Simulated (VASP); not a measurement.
Crystal: LiTcO3.

```
Li Tc O
1.0
     3.85385    0.00000    0.00000
     0.00000    3.85385    0.00000
     0.00000    0.00000    3.85385
Li Tc O
1 1 3
Direct
  0.00000 0.00000 0.00000
  0.50000 0.50000 0.50000
  0.50000 0.50000 0.00000
  0.50000 0.00000 0.50000
  0.00000 0.50000 0.50000
```

```yaml
Program: VASP 6.6.1
Task: relaxation of cell and atoms
Functional: PBEsol
Potentials_or_basis: VASP PAW PBE potentials, release 64 (Li_sv, Tc_pv, O)
Cutoff: 750 eV
k_mesh: 6 × 6 × 6
Occupations: methfessel-paxton, width 0.05 eV
Spin: no spin polarisation
```

At the start: pressure -9.6 GPa; volume 11.45 Å³/atom.

Where does the relaxation end?

Over 3 steps the energy falls by 17.5 meV/atom and the volume is 10.89 Å³/atom (-4.8 %); space group Pm-3m (No. 221, to 0.1 Å) before and after.

The path:
```
step  energy change (eV)  largest force (eV/Å)  pressure (GPa)  volume (Å³)
   1              0.0000                0.0000           -9.61        57.24
   2              0.0109                0.0000           12.19        51.74
   3             -0.0876                0.0000           -0.14        54.47
```

Final structure:
```
Li Tc O
1.0
     3.79070    0.00000    0.00000
     0.00000    3.79070    0.00000
     0.00000    0.00000    3.79070
Li Tc O
1 1 3
Direct
  0.00000 0.00000 0.00000
  0.50000 0.50000 0.50000
  0.50000 0.50000 0.00000
  0.50000 0.00000 0.50000
  0.00000 0.50000 0.50000
```

Caveat: the PAW data sets were made with another functional, which shifts forces and pressure a little.

The PBEsol cell relaxation behind this (5 atoms in its input) took 67 s of wall time on one MPI rank of Intel Xeon Platinum 8375C (Ice Lake). Command: `mpirun -np 1 vasp_std > vasp.out`. The host was shared with other jobs.
